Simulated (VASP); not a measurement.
Wanted: the native input for a VASP 6.6.1 run.

```yaml
Task: single point
Functional: r2SCAN
Potentials_or_basis: VASP PAW PBE potentials, release 64 (Ir_sv_GW)
Cutoff: 620 eV
k_mesh: 10 × 10 × 13
Occupations: fermi-dirac, width 0.1 eV
Spin: no spin polarisation
Dipole_correction: no
Further_INCAR_settings: ALGO = Normal; EDIFF = 1e-06; NBANDS = 32
```

Crystal: Ir.

```
CELL_PARAMETERS angstrom
4.46157 0.00000 0.00000
-2.23078 3.86383 0.00000
0.00000 0.00000 2.75549
ATOMIC_POSITIONS crystal
Ir 0.00000 0.00000 0.00000
Ir 0.33333 0.66667 0.50000
Ir 0.66667 0.33333 0.50000
```

This isn't the form of Ir at room conditions, which is fcc.

The input as run:

POSCAR

```
Ir
1.0
    4.4615663488      0.0000000000      0.0000000000
   -2.2307831744      3.8638297987      0.0000000000
    0.0000000000      0.0000000000      2.7554862931
Ir
3
Direct
    1.0000000000      1.0000000000      0.0000000000
    0.3333333333      0.6666666667      0.5000000000
    0.6666666667      0.3333333333      0.5000000000
```

INCAR.step1

```
  PREC = Accurate
  ENCUT = 620
  ISMEAR = -1
  SIGMA = 0.1
  LREAL = F
  LASPH = T
  NELM = 120
  NBANDS = 32
  GGA = PE
  ALGO = Normal
  EDIFF = 1E-5
  LWAVE = T
  LCHARG = F
  GGA_COMPAT = F
```

INCAR.step2

```
  PREC = Accurate
  ENCUT = 620
  EDIFF = 1E-6
  ISMEAR = -1
  SIGMA = 0.1
  LREAL = F
  LASPH = T
  NELM = 120
  ALGO = Normal
  ISIF = 2
  LWAVE = F
  LCHARG = T
  METAGGA = R2SCAN
  LMIXTAU = T
  LELF = T
  LVHAR = T
  NBANDS = 32
  ISTART = 1
  GGA_COMPAT = F
```

KPOINTS

```
regular mesh
0
Gamma
  10 10 13
```

Potentials or basis: VASP PAW PBE potentials, release 64 (Ir_sv_GW).

Launch:

```bash
$ cat potpaw_PBE.64/Ir_sv_GW/POTCAR > POTCAR
$ cp INCAR.step1 INCAR
$ mpirun -np 1 vasp_std > vasp.out
$ cp INCAR.step2 INCAR
$ mpirun -np 1 vasp_std > vasp.out
```

It gave:

The pressure is -22.8 GPa. The band gap on the k mesh is zero (an odd number of electrons rules out a gap without spin polarisation).

Caveat: the cell stands under tension; the PAW data sets were made with another functional, which shifts forces and pressure a little; spin-orbit coupling is left out, which moves the levels of the heavy elements.

Wall time 7.7 min on 1 thread of Intel(R) Xeon(R) Platinum 8259CL CPU @ 2.50GHz (Skylake/Cascade Lake), on a shared host, peak memory 0.29 GiB.
